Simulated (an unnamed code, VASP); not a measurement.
## One calculation of TiHgS3, two programs

```
CELL_PARAMETERS angstrom
4.90000 0.00000 0.00000
0.00000 4.90000 0.00000
0.00000 0.00000 4.90000
ATOMIC_POSITIONS crystal
Hg 0.00000 0.00000 0.00000
Ti 0.50000 0.50000 0.50000
S 0.50000 0.50000 0.00000
S 0.50000 0.00000 0.50000
S 0.00000 0.50000 0.50000
```

Alike in both runs: task single point; functional LDA; k mesh 4 × 4 × 4; occupations gaussian, width 0.05 eV; no spin polarisation.

```csv
,VASP,unnamed code
version,VASP 6.6.1,unnamed code
potentials or method,"VASP PAW LDA potentials, release 64 (Hg, Ti_sv, S)","scalar-relativistic, plane waves, PAW"
plane-wave cutoff (eV),500,420
valence electrons in the cell,42,50
```

```csv
,VASP,unnamed code,unnamed code less VASP
gap on the k mesh at the Fermi level (eV),none,none,-
pressure (GPa),-9.8,-9.8,-0.03
```

LDA's correlation is that of Perdew and Zunger in VASP and of Perdew and Wang (1992) in the unnamed code. A gap of «none» marks a metal or a gap that the smearing closes. VASP's potentials hold 42 valence electrons a cell and the unnamed code's 50, so a difference there can come from the potentials and not from the codes.

Neither program's run includes spin-orbit coupling.

How long it took:

- unnamed code: 4.4 s of wall time on 1 thread (processor not recorded), started by `dft run input.yaml --threads 1 --pin off --max-ram 1228MiB --backend cpu --events-out ev --progress --plain --runs-dir out`.

Each run was timed once on a host shared with other jobs, which can slow it. A run may also have computed things that aren't shown. The unnamed code was a development build. These times show the scale of the cost.
